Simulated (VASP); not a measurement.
Here is a VASP 6.6.1 calculation.

INCAR

```
PREC = Accurate
ENCUT = 600
EDIFF = 1E-6
ISMEAR = 0
SIGMA = 0.05
LREAL = F
LASPH = T
NELM = 200
ALGO = Normal
ISIF = 2
LWAVE = F
LCHARG = T
ISPIN = 2
MAGMOM = 4.75 -0.01
LORBIT = 11
LMAXMIX = 6
LDAU = T
LDAUTYPE = 1
LDAUL = 3 -1
LDAUU = 2 0
LDAUJ = 0.9 0
LDAUPRINT = 1
GGA = PE
LELF = T
LVHAR = T
NBANDS = 24
GGA_COMPAT = F
```

KPOINTS

```
regular mesh
0
Gamma
  7 7 6
```

POSCAR

```
DyO
1.0
    3.0786777700      0.0000000000      0.0000000000
   -1.5393388800      2.6662131600      0.0000000000
    0.0000000000      0.0000000000      3.0046369700
Dy O
1 1
Direct
    0.0000000000      0.0000000000      0.0000000000
    0.6666666667      0.3333333333      0.5000000000
```

Potentials or basis: VASP PAW PBE potentials, release 64 (Dy, O).

The run is started by

```bash
$ cat potpaw_PBE.64/Dy/POTCAR potpaw_PBE.64/O/POTCAR > POTCAR
$ mpirun -np 1 vasp_std > vasp.out
```

Q: Estimate the net moment.

A: 4.41 μB per cell.

Q: Predict the pressure.

A: 33.8 GPa.

Stress tensor (GPa, compression positive):
```
36.60  0.00  0.00
 0.00 36.60  0.00
 0.00  0.00 28.26
```

Caveat: the magnetic or orbital state may not be the lowest; the stress differs along the axes, from 28 to 37 GPa. The state reached can hang on the start; a lower one may exist.

Time and hardware: the PBE+U single point behind this (2 atoms in its input) took 4.8 min of wall time on one MPI rank of Intel Xeon 8481C. The host was shared with other jobs, which can slow a run.
